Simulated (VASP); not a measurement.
Te: single point with r2SCAN

The system is Te.

```
CELL_PARAMETERS angstrom
4.62797 0.00000 0.00000
-2.31399 4.00794 0.00000
0.00000 0.00000 5.90184
ATOMIC_POSITIONS crystal
Te 0.25309 0.00000 0.83333
Te 0.00000 0.25309 0.16667
Te 0.74691 0.74691 0.50000
```

```yaml
Program: VASP 6.6.1
Task: single point
Functional: r2SCAN
Potentials_or_basis: VASP PAW PBE potentials, release 64 (Te)
Cutoff: 520 eV
k_mesh: 12 × 12 × 8
Occupations: gaussian, width 0.05 eV
Spin: no spin polarisation
Dipole_correction: no
Further_INCAR_settings: ALGO = Normal; EDIFF = 1e-06; NBANDS = 16
```

The pressure is 0.0 GPa, the largest force is 0.030 eV/Å and the band gap on the k mesh is 0.56 eV (least direct gap 0.57 eV).

Forces on the atoms (eV/Å):
```
Te   0.030  0.000  0.000
Te  -0.015  0.026  0.000
Te  -0.015 -0.026  0.000
```

Levels at points of the mesh, in eV from the valence-band top:
```tsv
k point	band 7	band 8	band 9	band 10	band 11	band 12
(0.00, 0.00, 0.00)	-1.64	-1.64	-0.61	1.28	1.28	1.80
(0.50, 0.00, 0.00)	-3.08	-1.22	-0.88	1.33	1.50	3.81
(0.00, 0.00, 0.50)	-1.32	-1.17	-1.17	0.82	0.93	0.93
(0.50, 0.00, 0.50)	-2.12	-1.76	-0.07	1.21	2.19	2.67
```

Run time: 5 min on 1 thread of Intel(R) Xeon(R) 6975P-C (Granite Rapids) (shared host), peak memory 0.37 GiB.

Caveat: the PAW data sets were made with another functional, which shifts forces and pressure a little; spin-orbit coupling is left out, which moves the levels of the heavy elements. A k mesh can miss the band edges.
